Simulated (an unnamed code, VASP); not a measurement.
# W2O in VASP and in the unnamed code

Contents of INCAR:

```
SYSTEM = W2O
PREC = Accurate
ENCUT = 600
EDIFF = 1E-7
ISMEAR = 0
SIGMA = 0.1
LREAL = .False.
LASPH = .True.
NELM = 100
ALGO = Fast
ISIF = 3
LWAVE = .False.
LCHARG = .False.
GGA = PE
IBRION = 2
NSW = 100
EDIFFG = -0.01
```

The input KPOINTS:

```
regular mesh
0
Gamma
  18 18 18
  0 0 0
```

Contents of POSCAR:

```
W2O
1.0
    1.4931108082      0.8620479271      5.0168668151
   -1.4931108082      0.8620479271      5.0168668151
    0.0000000000     -1.7240958541      5.0168668151
W O
2 1
Direct
    0.7684269702      0.7684269702      0.7684269702
    0.2315730298      0.2315730298      0.2315730298
    0.0000000000      0.0000000000      0.0000000000
```

Input for the unnamed code:

```yaml
crystal:
  lattice:
    - [1.4931108082, 0.8620479271, 5.0168668151]
    - [-1.4931108082, 0.8620479271, 5.0168668151]
    - [0.0, -1.7240958541, 5.0168668151]
  atoms:
    - { symbol: W, position: [0.7684269702, 0.7684269702, 0.7684269702] }
    - { symbol: W, position: [0.2315730298, 0.2315730298, 0.2315730298] }
    - { symbol: O, position: [0.0, 0.0, 0.0] }
basis:
  ecutwfc: 420
kpoints:
  mp_grid: { grid: [18, 18, 18] }
hamiltonian:
  xc: pbe
scf:
  occupations: { method: gaussian, width: 0.1 }
output:
  forces: true
  stress: true
  eigenvalues: true
relax:
  adjacent_minimum: "off"
  f_tol: 0.01
  max_steps: 80
  cell: { stress_tol: 0.05 }
```

Alike in both runs: task relaxation of cell and atoms; functional PBE; k mesh 18 × 18 × 18; occupations gaussian, width 0.1 eV; no spin polarisation.

|  | VASP | unnamed code |
| --- | --- | --- |
| version | VASP 6.6.1 | unnamed code |
| potentials or method | VASP PAW PBE potentials, release 64 (W_sv, O) | scalar-relativistic, plane waves, PAW |
| plane-wave cutoff (eV) | 600 | 420 |
| valence electrons in the cell | 34 | 34 |

|  | VASP | unnamed code | unnamed code less VASP |
| --- | --- | --- | --- |
| gap on the k mesh at the Fermi level, each at its own relaxed structure (eV) | none | none | - |
| relaxed volume (Å³/atom) | 12.93 | 12.88 | -0.056 |
| relaxed length of the cell vector where the two differ most in proportion (Å) | 5.309 | 5.303 | -0.0054 |

A gap of «none» marks a metal or a gap that the smearing closes.

Neither program's run includes spin-orbit coupling.

How long it took:

|  | VASP | unnamed code |
| --- | --- | --- |
| wall time | not given | 213 s |
| run on | 1 core | 1 thread |
| processor | virtual AMD Turin | Intel Xeon Platinum 8259CL (Skylake/Cascade Lake) |
| launch command | `mpirun -np 1 vasp_std > vasp.out` | `dft run input.yaml --threads 1 --pin off --max-ram 2560MiB --backend cpu --events-out ev --progress --plain --runs-dir out` |

Each run was timed once on a shared host, so it is rough. The unnamed code's time covers its whole relaxation, of 7 steps. The unnamed code was a development build. These times show the scale of the cost.
